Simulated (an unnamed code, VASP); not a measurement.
**CdSe: VASP beside the unnamed code**

```
Cd Se
1.0
     0.00000    2.97623    2.97623
     2.97623    0.00000    2.97623
     2.97623    2.97623    0.00000
Cd Se
1 1
Direct
  0.00000 0.00000 0.00000
  0.75000 0.75000 0.75000
```

Alike in both runs: task single point; functional PBE; k mesh 10 × 10 × 10; occupations gaussian, width 0.05 eV; no spin polarisation.

|  | VASP | unnamed code |
| --- | --- | --- |
| version | VASP 6.6.1 | unnamed code |
| potentials or method | VASP PAW PBE potentials, release 64 (Cd, Se) | scalar-relativistic, plane waves, PAW |
| plane-wave cutoff (eV) | 520 | 420 |
| valence electrons in the cell | 18 | 36 |

```csv
,VASP,unnamed code,unnamed code less VASP
gap on the k mesh at the Fermi level (eV),0.74,0.74,-0.003
least direct gap on the mesh (eV),0.74,0.74,-0.003
pressure (GPa),7.6,7.1,-0.45
```

VASP's potentials hold 18 valence electrons a cell and the unnamed code's 36, so a difference there can come from the potentials and not from the codes.

Run times:

- unnamed code: 7.7 s of wall time on 1 thread (processor not recorded), started by `dft run input.yaml --threads 1 --pin off --max-ram 1331MiB --backend cpu --events-out ev --progress --plain --runs-dir out`.

Each run was timed once on a host shared with other jobs, which can slow it. A run may also have computed things that aren't shown. The unnamed code was a development build. These times show the scale of the cost.
